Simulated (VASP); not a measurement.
Input of a VASP 6.6.1 run:

The input INCAR:

```
SYSTEM = ScAl2
ALGO     = Normal         ! electronic algorithm
EDIFF    = 1E-6           ! SCF threshold, eV
ENCUT    = 520            ! plane-wave cutoff, eV
GGA      = PE             ! functional
ISIF     = 2              ! what is computed and relaxed
ISMEAR   = 0              ! smearing method
LASPH    = .TRUE.         ! aspherical terms in the spheres
LCHARG   = .FALSE.        ! write CHGCAR
LREAL    = .FALSE.        ! projectors in reciprocal space
LWAVE    = .FALSE.        ! write WAVECAR
NBANDS   = 16             ! bands
NELM     = 100            ! most SCF steps
PREC     = Accurate       ! precision mode
SIGMA    = 0.1            ! smearing width, eV
```

KPOINTS

```
k-points
0
G
  18 18 8
  0 0 0
```

File POSCAR:

```
ScAl2
1.0
    3.0594261043      0.0000000030      0.0000000000
   -1.5297130547      2.6495407259      0.0000000000
    0.0000000000      0.0000000000      7.1332785907
Sc Al
1 2
Direct
    0.0000000000      0.0000000000      0.0000000000
    0.3333333333      0.6666666667      0.6569876983
    0.6666666667      0.3333333333      0.3430123017
```

Potentials or basis: VASP PAW PBE potentials, release 64 (Sc_sv, Al).

Command:

```console
$ cat potpaw_PBE.64/Sc_sv/POTCAR potpaw_PBE.64/Al/POTCAR > POTCAR
$ mpirun -np 1 vasp_std > vasp.out
```

Predict the band gap on the k mesh.

zero (an odd number of electrons rules out a gap without spin polarisation).

What does it give for the largest force?

0.008 eV/Å.

Forces in eV/Å, atoms in the order of the input:
```
Sc   0.000  0.000  0.000
Al   0.000  0.000 -0.008
Al   0.000  0.000  0.008
```

The PBE single point behind this (3 atoms in its input) took 1.8 min of wall time on one MPI rank of Intel Xeon 6975P-C (Granite Rapids). The host was shared, so the time is rough.
